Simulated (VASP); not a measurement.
Wanted: the native input for a VASP 6.6.1 run.

```yaml
Task: single point
Functional: PBE
Dispersion: D3(BJ)
Potentials_or_basis: VASP PAW PBE potentials, release 64 (W_sv, Se)
Cutoff: 400 eV
k_mesh: 9 × 9 × 1
Occupations: gaussian, width 0.02 eV
Spin: no spin polarisation
Dipole_correction: yes
Further_INCAR_settings: ALGO = Normal; EDIFF = 1e-06; NBANDS = 20; NELMDL = -8
```

The structure of WSe2 lies in POSCAR:

```
WSe2
1.0
    3.1980000000      0.0000000000      0.0000000000
   -1.5990000000      2.7695492413      0.0000000000
    0.0000000000      0.0000000000     32.0000000000
W Se
1 2
Direct
    0.0000000000      0.0000000000      0.5000000000
    0.3333333333      0.6666666667      0.5553750000
    0.3333333333      0.6666666667      0.4446250000
```

One way to write it, as run:

INCAR

```
  PREC = Accurate
  ENCUT = 400
  EDIFF = 1E-6
  ISMEAR = 0
  SIGMA = 0.02
  LREAL = F
  LASPH = T
  NELM = 120
  ALGO = Normal
  ISIF = 2
  LWAVE = F
  LCHARG = T
  LDIPOL = T
  IDIPOL = 3
  DIPOL = 0.5 0.5 0.500
  GGA = PE
  IVDW = 12
  LELF = T
  LVHAR = T
  LVACPOTAV = T
  NBANDS = 20
  GGA_COMPAT = F
  NELMDL = -8
```

KPOINTS

```
Automatic mesh
0
Gamma
  9 9 1
```

Potentials or basis: VASP PAW PBE potentials, release 64 (W_sv, Se).

Command:

```sh
$ cat potpaw_PBE.64/W_sv/POTCAR potpaw_PBE.64/Se/POTCAR > POTCAR
$ mpirun -np 1 vasp_std > vasp.out
```

Results of the run:

| Property | Result |
| --- | --- |
| Largest force | 0.835 eV/Å |
| Band gap on the k mesh | 1.42 eV (least direct gap 2.12 eV) |
| Dispersion energy per atom | -0.350 eV |

Caveat: spin-orbit coupling is left out, which moves the levels of the heavy elements.

Wall time 110 s on 1 thread of Intel Xeon 8481C (shared host), peak memory 0.35 GiB.
